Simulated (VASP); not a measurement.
# Al15N15O (a cell with a defect) (V_Al-O_N) in VASP: single point with PBE

Aim: the single point of Al15N15O (a cell with a defect) (V_Al-O_N) with PBE.

Everything below comes from runs of VASP 6.6.1. Logs are shortened: lines on timing, memory, paths and dates and some standing lists are left out, and cuts for length are marked.

**1. The cell of the first run**

The cell holds a defect, 31 atoms: a = 6.260 Å, b = 6.260 Å, c = 10.035 Å, α = 90.00°, β = 90.00°, γ = 120.00°.

**2. Single point, PBE, collinear spin**

Contents of INCAR:

```
  PREC = Accurate
  ENCUT = 520
  EDIFF = 1E-7
  ISMEAR = 0
  SIGMA = 0.01
  LREAL = Auto
  LASPH = True
  NELM = 150
  ALGO = Normal
  ISIF = 2
  LWAVE = False
  LCHARG = False
  ISPIN = 2
  MAGMOM = 0.03 0 0 0.01 0.01 0 0 0 0 0 0.01 0.02 0 0 0 0.1 0.07 0.04 0.47 0.38 0.03 0.05 0 0.39 0.06 0.06 0 0.05 0.04 0 0.01
  LORBIT = 11
  NUPDOWN = 3.0
  GGA = PE
  NELECT = 127.0
  NBANDS = 88
```

Contents of KPOINTS:

```
Automatic mesh
0
Gamma
  1 1 1
  0.25 0.25 0.25
```

Contents of POSCAR:

```
Al15N15O
1.0
    6.2595139102      0.0000000601      0.0000000000
   -3.1297570100      5.4208980298      0.0000000000
    0.0000000000      0.0000000000     10.0348065900
Al O N
15 1 15
Direct
    0.3434784596      0.1940472351      0.2582999249
    0.3359299387      0.1672371463      0.7509104192
    0.1635216777      0.3354144123      0.9977972910
    0.3403416161      0.6587429928      0.2555156931
    0.1686006043      0.8334715433      0.5024158335
    0.3374866468      0.6753405430      0.7486550273
    0.1662104655      0.8360783137      1.0088415808
    0.8262853840      0.1613762840      0.2456152317
    0.6598308775      0.3342828797      0.4971092282
    0.8311468210      0.1675120381      0.7444435603
    0.6682205545      0.3340798988      0.9980378291
    0.8131633638      0.6555266555      0.2538554643
    0.6688761076      0.8272747873      0.5016970192
    0.8364696426      0.6689357761      0.7500963898
    0.6669596032      0.8349118581      0.9966071343
    0.3330601034      0.1522835632      0.4460947803
    0.1548518739      0.3291018545      0.1851478792
    0.3313014056      0.1688718578      0.9402584929
    0.1720222909      0.3378153534      0.7085324190
    0.3529234204      0.7033750089      0.4405427964
    0.1679363032      0.8380612721      0.1977548543
    0.3311749727      0.6717040944      0.9390206181
    0.1697380645      0.8371578240      0.6909724032
    0.7839323692      0.1393319171      0.4313518906
    0.6699566296      0.3283377227      0.1827394219
    0.8309327538      0.1680520874      0.9328773752
    0.6665768188      0.3344868962      0.6874013402
    0.8415390146      0.6700828688      0.4465320873
    0.6680548092      0.8351520444      0.1813280851
    0.8346498208      0.6695130819      0.9384045629
    0.6708339045      0.8333315682      0.6913525794
```

Potentials or basis: VASP PAW PBE potentials, release 64 (Al, O, N).

Command:

```sh
$ cat potpaw_PBE.64/Al/POTCAR potpaw_PBE.64/O/POTCAR potpaw_PBE.64/N/POTCAR > POTCAR
$ mpirun -np 1 vasp_std > vasp.out
```

OUTCAR:

```text
PREC = Accurate
   ENCUT = 520
   EDIFF = 1E-7
   ISMEAR = 0
   LREAL = Auto
   LASPH = True
   NELM = 150
   ISIF = 2
   ISPIN = 2
   LORBIT = 11
   NUPDOWN = 3.0
   GGA = PE
   NELECT = 127.0

 ion  position               nearest neighbor table
   1  0.343  0.194  0.258-  16 1.90  17 1.91  25 1.93  21 2.02  12 2.91   4 2.92   9 2.95   8 3.13
                             5 3.13   8 3.14   3 3.14  11 3.15   7 3.17   4 3.34  12 3.35
   2  0.336  0.167  0.751-  19 1.86  23 1.89  18 1.90  27 1.90  11 3.07   5 3.08   6 3.08   3 3.09
                             9 3.09  10 3.10  14 3.12  14 3.14   7 3.15  10 3.16   6 3.18
   3  0.164  0.335  0.998-  17 1.88  18 1.90  22 1.92  26 1.92   8 3.09   2 3.09  11 3.10   6 3.11
                            10 3.12  15 3.12   4 3.13   7 3.13   7 3.14  15 3.14   1 3.14  11 3.16
   4  0.340  0.659  0.256-  20 1.87  17 1.93  29 1.93  21 1.99   1 2.92  12 2.97  13 3.05   8 3.10
                             5 3.11   7 3.12   3 3.13  15 3.15   8 3.17  12 3.29   1 3.34
   5  0.169  0.833  0.502-  16 1.82  20 1.82  28 1.86  23 1.89   6 3.04  14 3.07   2 3.08   9 3.11
                            13 3.11   4 3.11   1 3.13  13 3.15  12 3.15   9 3.16
   6  0.337  0.675  0.749-  19 1.87  23 1.88  31 1.90  22 1.91   5 3.04  13 3.06  15 3.06   2 3.08
                            10 3.09   3 3.11  14 3.12  14 3.14   7 3.17  10 3.17   2 3.18
   7  0.166  0.836  0.009-  21 1.90  22 1.92  18 1.93  30 1.93  12 3.12   4 3.12  15 3.12   3 3.13
                            11 3.13  11 3.13   3 3.14  15 3.14   2 3.15  14 3.15   1 3.17   6 3.17
   8  0.826  0.161  0.246-  25 1.86  24 1.88  17 1.88  29 1.88  15 3.06  11 3.06   3 3.09   4 3.10
                             9 3.12  12 3.13   1 3.13  12 3.14   1 3.14  13 3.14   4 3.17
   9  0.660  0.334  0.497-  16 1.85  24 1.86  28 1.89  27 1.91   1 2.95  12 3.00  13 3.06  10 3.09
[... 15 lines left out ...]
  18  0.331  0.169  0.940-   2 1.90   3 1.90  11 1.92   7 1.93
  19  0.172  0.338  0.709-   2 1.86   6 1.87  10 1.88
  20  0.353  0.703  0.441-   5 1.82  13 1.83   4 1.87
  21  0.168  0.838  0.198-   7 1.90   4 1.99  12 2.00   1 2.02
  22  0.331  0.672  0.939-  15 1.91   6 1.91   3 1.92   7 1.92
  23  0.170  0.837  0.691-   6 1.88   2 1.89   5 1.89  14 1.90
  24  0.784  0.139  0.431-  13 1.85   9 1.86   8 1.88
  25  0.670  0.328  0.183-  11 1.85   8 1.86  12 1.92   1 1.93
  26  0.831  0.168  0.933-  10 1.89  11 1.90  15 1.92   3 1.92
  27  0.667  0.334  0.687-  10 1.89   2 1.90   9 1.91  14 1.92
  28  0.842  0.670  0.447-   5 1.86  13 1.87   9 1.89  12 1.94
  29  0.668  0.835  0.181-  15 1.85   8 1.88  12 1.91   4 1.93
  30  0.835  0.670  0.938-  14 1.89  15 1.90  11 1.91   7 1.93
  31  0.671  0.833  0.691-  14 1.88  10 1.89   6 1.90  13 1.90

  LATTYP: Found a hexagonal cell.
 ALAT       =     6.2595139102
 C/A-ratio  =     1.6031287308

  Lattice vectors:

 A1 = (   6.2595139102,   0.0000000601,   0.0000000000)
 A2 = (  -3.1297570100,   5.4208980298,   0.0000000000)
 A3 = (   0.0000000000,   0.0000000000,  10.0348065900)

Analysis of symmetry for initial positions (statically):
=====================================================================
 Subroutine PRICEL returns:
 Original cell was already a primitive cell.

 Routine SETGRP: Setting up the symmetry group for a
 hexagonal supercell.

 Subroutine GETGRP returns: Found  1 space group operations
 (whereof  1 operations were pure point group operations)
 out of a pool of 24 trial point group operations.

The static configuration has the point symmetry C_1 .

Analysis of symmetry for dynamics (positions and initial velocities):
=====================================================================
 Subroutine PRICEL returns:
 Original cell was already a primitive cell.

 Routine SETGRP: Setting up the symmetry group for a
 hexagonal supercell.

 Subroutine GETGRP returns: Found  1 space group operations
 (whereof  1 operations were pure point group operations)
 out of a pool of 24 trial point group operations.

The dynamic configuration has the point symmetry C_1 .

Analysis of structural, dynamic, and magnetic symmetry:
=====================================================================
 Subroutine PRICEL returns:
 Original cell was already a primitive cell.

 Routine SETGRP: Setting up the symmetry group for a
 hexagonal supercell.

 Subroutine GETGRP returns: Found  1 space group operations
 (whereof  1 operations were pure point group operations)
 out of a pool of 24 trial point group operations.
[... 129 lines left out ...]
   NGXF,Y,Z  is equivalent  to a cutoff of  25.50, 25.50, 26.51 a.u.
 SYSTEM =  unknown system
   PREC   = accura    normal or accurate (medium, high low for compatibility)
   ISTART =      0    job   : 0-new  1-cont  2-samecut
   ICHARG =      2    charge: 1-file 2-atom 10-const
   ISPIN  =      2    spin polarized calculation?
   LNONCOLLINEAR =      F non collinear calculations
   LSORBIT =      F    spin-orbit coupling
   LASPH  =      T    aspherical Exc in radial PAW
   ENCUT  =  520.0 eV  38.22 Ry    6.18 a.u.  11.64 11.64 18.66*2*pi/ulx,y,z
   NELM   =    150;   NELMIN=  2; NELMDL= -5     # of ELM steps
   EDIFF  = 0.1E-06   stopping-criterion for ELM
   LREAL  =      T    real-space projection
   EDIFFG = 0.1E-05   stopping-criterion for IOM
   NSW    =      0    number of steps for IOM
   IBRION =     -1    ionic relax: 0-MD 1-quasi-New 2-CG
   NFREE  =      0    steps in history (QN), initial steepest desc. (CG)
   ISIF   =      2    stress and relaxation
   ISYM   =      2    0-nonsym 1-usesym 2-fastsym
   POTIM  = 0.5000    time-step for ionic-motion
   TEBEG  =    0.0;   TEEND  =   0.0 temperature during run
   PSTRESS=    0.0 pullay stress
   NELECT =     127.0000    total number of electrons
   NUPDOWN=       3.0000    fix difference up-down
   EMIN   =  10.00;   EMAX   =-10.00  energy-range for DOS
   EFERMI =   0.00;   METHOD = LEGACY
   ISMEAR =     0;   SIGMA  =   0.01  broadening in eV -4-tet -1-fermi 0-gaus
   EFERMI_NEDOS =   21; number of points for ismear=-14 and -15
   IALGO  =     38    algorithm
   IMIX   =      4    mixing-type and parameters
     AMIX     =   0.40;   BMIX     =  1.00
     AMIX_MAG =   1.60;   BMIX_MAG =  1.00
  volume/ion in A,a.u.               =      10.98        74.12
  Fermi-wavevector in a.u.,A,eV,Ry     =   1.178426  2.226903 18.894257  1.388689
  Thomas-Fermi vector in A             =   2.314755
   LORBIT       =     11    0 simple, 1 ext, 2 COOP (PROOUT), +10 PAW based schemes
   GGA     = PE    functional components
   LHFCALC =     F    Hartree Fock is set to
   AEXX    =    0.0000 exact exchange contribution
   IVDW    =     0    specifies the selected vdW correction
   LEPSILON=     F    determine dielectric tensor
   LRPA    =     F    only Hartree local field effects (RPA)
 spin polarized calculation
 Gauss-broadening in eV      SIGMA  =   0.01
  energy-cutoff  :      520.00
  volume of cell :      340.50
 maximum number of plane-waves:      9148
 NGX is ok and might be reduce to    48
   NGX = 23   NGY = 23   NGZ = 37

 number of electron     126.9999997 magnetization       2.9999955

 Free energy of the ion-electron system (eV)
  ---------------------------------------------------
  ext. energy  EPLUGINS =         0.00000000
  ---------------------------------------------------
  free energy    TOTEN  =      -218.96449627 eV

  energy without entropy =     -218.96449627  energy(sigma->0) =     -218.96449627

 E-fermi :   5.6318     XC(G=0): -10.6607

 val. band max:        9.9447996457   @ k =  -0.2500  -0.2500   0.2500
 cond. band min:       5.7336339634   @ k =  -0.2500  -0.2500   0.2500
 fundamental gap:     -4.2111656823
 Fermi energy:         9.9893835464

 spin component 1

 k-point     1 :       0.2500    0.2500    0.2500
  band No.  band energies     occupation
      1     -12.4517      1.00000
      2      -9.2612      1.00000
      3      -8.7879      1.00000
      4      -8.6745      1.00000
      5      -8.5471      1.00000
      6      -8.2139      1.00000
[... 457 lines left out ...]
     74      12.3719      0.00000
     75      12.4230      0.00000
 Fermi energy:         5.6317736054

 spin component 2

 k-point     1 :       0.2500    0.2500    0.2500
  band No.  band energies     occupation
      1     -12.3190      1.00000
      2      -9.1689      1.00000
      3      -8.6774      1.00000
      4      -8.5548      1.00000
      5      -8.4351      1.00000
      6      -8.0717      1.00000
[... 457 lines left out ...]
     74      12.5079      0.00000
     75      12.5330      0.00000
 [bands above 75 left out]

------------------------ aborting loop because EDIFF is reached ----------------------------------------

  FORCE on cell =-STRESS in cart. coord.  units (eV):
  Direction    XX          YY          ZZ          XY          YZ          ZX
  --------------------------------------------------------------------------------------
  -------------------------------------------------------------------------------------
  Total       11.3160541      7.3815179     20.5433276     -2.1849046      0.8292101      0.4587239
  in kB       53.2457248     34.7324486     96.6630556    -10.2806888      3.9017038      2.1584455
  external PRESSURE =      61.5470763 kB  Pullay stress =       0.0000000 kB

 VOLUME and BASIS-vectors are now :
 -----------------------------------------------------------------------------
  energy-cutoff  :      520.00
  volume of cell :      340.50
      direct lattice vectors                 reciprocal lattice vectors
     6.259513910  0.000000060  0.000000000     0.159756813  0.092235641  0.000000000
    -3.129757010  5.420898030  0.000000000    -0.000000002  0.184471279  0.000000000
     0.000000000  0.000000000 10.034806590     0.000000000  0.000000000  0.099653141

 POSITION                                       TOTAL-FORCE (eV/Angst)
 -----------------------------------------------------------------------------------
      1.54269      1.05191      2.59199         0.015067     -0.039550      0.037534
      1.57935      0.90658      7.53524         0.170822     -0.102823     -0.030273
     -0.02620      1.81825     10.01270        -0.103463     -0.002075      0.055924
      0.06867      3.57098      2.56405         0.035540     -0.139638     -0.132542
     -1.55321      4.51816      5.04165        -0.222568      0.185688      0.049245
     -0.00115      3.66095      7.51261         0.079107     -0.041112      0.036177
[... 23 lines left out ...]
      3.12909      3.62936      9.41671         0.153117     -0.124827     -0.017748
      1.59097      4.51741      6.93759        -0.176778      0.100195     -0.093935
 -----------------------------------------------------------------------------------
    total drift:                               -0.010093      0.007629      0.003961

  FREE ENERGIE OF THE ION-ELECTRON SYSTEM (eV)
  ---------------------------------------------------
  free  energy   TOTEN  =      -218.9644962724 eV

  energy  without entropy=     -218.9644962724  energy(sigma->0) =     -218.96449627

 total charge

# of ion       s       p       d       tot
------------------------------------------
    1        0.362   0.398   0.000   0.760
    2        0.380   0.447   0.000   0.827
    3        0.375   0.433   0.000   0.807
    4        0.367   0.420   0.000   0.787
    5        0.379   0.462   0.000   0.841
    6        0.379   0.444   0.000   0.823
[... 23 lines left out ...]
   30        1.230   2.615   0.000   3.845
   31        1.231   2.633   0.000   3.864
--------------------------------------------------
tot         25.770  48.981   0.000  74.751

 magnetization (x)

# of ion       s       p       d       tot
------------------------------------------
    1        0.014   0.028   0.000   0.042
    2       -0.002  -0.002   0.000  -0.004
    3        0.003   0.003   0.000   0.006
    4        0.001   0.012   0.000   0.012
    5        0.003   0.014   0.000   0.016
    6       -0.002  -0.002   0.000  -0.004
[... 23 lines left out ...]
   30        0.000   0.001   0.000   0.001
   31       -0.000   0.003   0.000   0.002
--------------------------------------------------
tot          0.115   1.544   0.000   1.659
```

Wall time 11 min (1 thread of Intel Xeon 6975P-C (Granite Rapids), shared host); peak memory 0.71 GiB.

Results:

* Free energy: -218.9645 eV
* Largest force: 0.326 eV/Å
* Net moment: 3.00 μB per cell
* Site moments: Al +0.04, -0.00, +0.01, +0.02, +0.00, -0.01; O +0.08; N +0.05, +0.04, +0.42, +0.38, +0.01, +0.00, +0.36, +0.06 μB
* Valence electrons inside the program's atomic spheres: Al 0.76, 0.83, 0.81, 0.79, 0.84, 0.82, 0.80, 0.78, 0.85; O 5.12; N 3.85, 3.84, 3.74, 3.78, 3.77, 3.87, 3.76, 3.86

Forces on the atoms (eV/Å):
```
Al   0.015 -0.040  0.038
Al   0.171 -0.103 -0.030
Al  -0.103 -0.002  0.056
Al   0.036 -0.140 -0.133
Al  -0.223  0.186  0.049
Al   0.079 -0.041  0.036
Al  -0.116  0.076  0.036
Al   0.208 -0.044 -0.032
Al  -0.179  0.055 -0.050
Al   0.119 -0.016 -0.013
Al  -0.140  0.079 -0.019
Al   0.117  0.000  0.050
Al   0.149 -0.009  0.183
Al   0.151 -0.099 -0.005
Al  -0.051  0.078 -0.005
O    0.124 -0.150 -0.021
N   -0.090  0.061  0.053
N    0.215 -0.086 -0.059
N   -0.282  0.030 -0.061
N   -0.036 -0.210  0.073
N   -0.172  0.024 -0.014
N    0.120 -0.065  0.003
N   -0.099  0.070  0.060
N    0.177  0.268  0.060
N   -0.068  0.044 -0.188
N    0.118 -0.066  0.048
N   -0.163  0.079  0.033
N    0.009 -0.053 -0.134
N   -0.060  0.098  0.099
N    0.153 -0.125 -0.018
N   -0.177  0.100 -0.094
```

Caveat: the k points lie up to 1.16 Å⁻¹ apart; the cell carries a net charge on a neutralising background, which shifts energy and pressure; the cell is charged against a uniform background, so pressure and absolute levels hang on convention; the moment is held away from its start; the total moment is fixed, so each spin has its own Fermi level.
